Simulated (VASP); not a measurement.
Wanted: the native input for a VASP 6.6.1 run.

* Task: single point
* Functional: PBE
* Potentials or basis: VASP PAW PBE potentials, release 64 (Nb_sv, Mo_sv, S)
* Cutoff: 500 eV
* k mesh: 6 × 6 × 1
* Occupations: gaussian, width 0.2 eV
* Spin: no spin polarisation
* Dipole correction: no
* Further INCAR settings: ALGO = Normal; EDIFF = 1e-06; NBANDS = 62

The structure of Nb3MoS8 lies in POSCAR:

```
Nb3MoS8
1.0
    3.3079377848      0.0000000000      0.0000000000
   -1.6539688924      2.8647581557      0.0000000000
    0.0000000000      0.0000000000     29.5867734506
Nb Mo S
3 1 8
Direct
    0.6666666667      0.3333333333      0.7500449352
    0.6666666667      0.3333333333      0.2499550648
    0.3333333333      0.6666666667      0.0000000000
    0.3333333333      0.6666666667      0.5000000000
    0.0000000000      0.0000000000      0.8032386407
    0.0000000000      0.0000000000      0.3031954143
    0.0000000000      0.0000000000      0.6968045857
    0.0000000000      0.0000000000      0.1967613593
    0.0000000000      0.0000000000      0.0532193795
    0.0000000000      0.0000000000      0.5515000648
    0.0000000000      0.0000000000      0.9467806205
    0.0000000000      0.0000000000      0.4484999352
```

The input as run:

INCAR

```
  ALGO = Normal
  EDIFF = 1E-6
  ENCUT = 500
  GGA = PE
  GGA_COMPAT = False
  ISIF = 2
  ISMEAR = 0
  LASPH = True
  LCHARG = False
  LREAL = False
  LWAVE = False
  NBANDS = 62
  NELM = 120
  PREC = Accurate
  SIGMA = 0.2
```

KPOINTS

```
k-points
0
Gamma
  6 6 1
```

Potentials or basis: VASP PAW PBE potentials, release 64 (Nb_sv, Mo_sv, S).

The run is started by

```sh
$ cat potpaw_PBE.64/Nb_sv/POTCAR potpaw_PBE.64/Mo_sv/POTCAR potpaw_PBE.64/S/POTCAR > POTCAR
$ mpirun -np 1 vasp_std > vasp.out
```

It gave:

* Pressure: -0.2 GPa
* Largest force: 0.013 eV/Å
* Band gap on the k mesh: zero (an odd number of electrons rules out a gap without spin polarisation)

Caveat: the k points lie up to 0.37 Å⁻¹ apart, too coarse for converged energies and pressures of a metal; this functional lacks dispersion, which binds the layers, so the pressure and a relaxed spacing across them are unreliable.

Run time: 3.4 min on 1 thread of Intel(R) Xeon(R) Platinum 8488C (Sapphire Rapids), on a shared host, peak memory 0.39 GiB.
